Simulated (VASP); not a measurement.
Input of a VASP 6.6.1 run:

The input POSCAR:

```
SiC
1.0
    0.0407625000      2.1740000000      2.1740000000
    2.2147625000      0.0000000000      2.2147625000
    2.1740000000      2.1740000000      0.0407625000
Si C
1 1
Direct
    0.0000000000      0.0000000000      0.0000000000
    0.7500000000      0.7500000000      0.7500000000
```

File INCAR.step1:

```
PREC     = Accurate       # precision mode
ENCUT    = 520            # plane-wave cutoff, eV
ISMEAR   = 0              # smearing method
SIGMA    = 0.05           # smearing width, eV
LREAL    = False          # projectors in reciprocal space
LASPH    = True           # aspherical terms in the spheres
NELM     = 60             # most SCF steps
NBANDS   = 11             # bands
GGA      = PE             # functional
ALGO     = Normal         # electronic algorithm
EDIFF    = 1E-4           # SCF threshold, eV
LWAVE    = True           # write WAVECAR
LCHARG   = False          # write CHGCAR
```

The input INCAR.step2:

```
PREC     = Accurate       # precision mode
ENCUT    = 520            # plane-wave cutoff, eV
EDIFF    = 1E-6           # SCF threshold, eV
ISMEAR   = 0              # smearing method
SIGMA    = 0.05           # smearing width, eV
LREAL    = False          # projectors in reciprocal space
LASPH    = True           # aspherical terms in the spheres
NELM     = 60             # most SCF steps
ALGO     = Normal         # electronic algorithm
ISIF     = 2              # what is computed and relaxed
LWAVE    = False          # write WAVECAR
LCHARG   = False          # write CHGCAR
METAGGA  = R2SCAN         # meta-GGA
LMIXTAU  = True         
NBANDS   = 11             # bands
ISTART   = 1
```

Contents of KPOINTS:

```
regular mesh
0
Gamma
  12 12 12
```

Potentials or basis: VASP PAW PBE potentials, release 64 (Si, C).

The run is started by

```bash
$ cat potpaw_PBE.64/Si/POTCAR potpaw_PBE.64/C/POTCAR > POTCAR
$ cp INCAR.step1 INCAR
$ mpirun -np 1 vasp_std > vasp.out
$ cp INCAR.step2 INCAR
$ mpirun -np 1 vasp_std > vasp.out
```

**Question.** Predict the pressure.

**Answer.** 1.6 GPa.

**Question.** Estimate the largest force.

**Answer.** 0.297 eV/Å.

**Question.** Estimate the band gap on the k mesh.

**Answer.** 1.55 eV (least direct gap 4.70 eV).

Forces in eV/Å, atoms in the order of the input:
```
Si   0.000 -0.297  0.000
C    0.000  0.297  0.000
```

Caveat: the cell differs from its parent crystal (strain +0.0375 x Voigt [0, 0, 0, 0, 1, 0]); the PAW data sets were made with another functional, which shifts forces and pressure a little. A k mesh can miss the band edges.

The r2SCAN single point behind this (2 atoms in its input) took 4.8 min on one MPI rank of AMD EPYC 7R43 (Zen 3). The host was shared with other jobs.
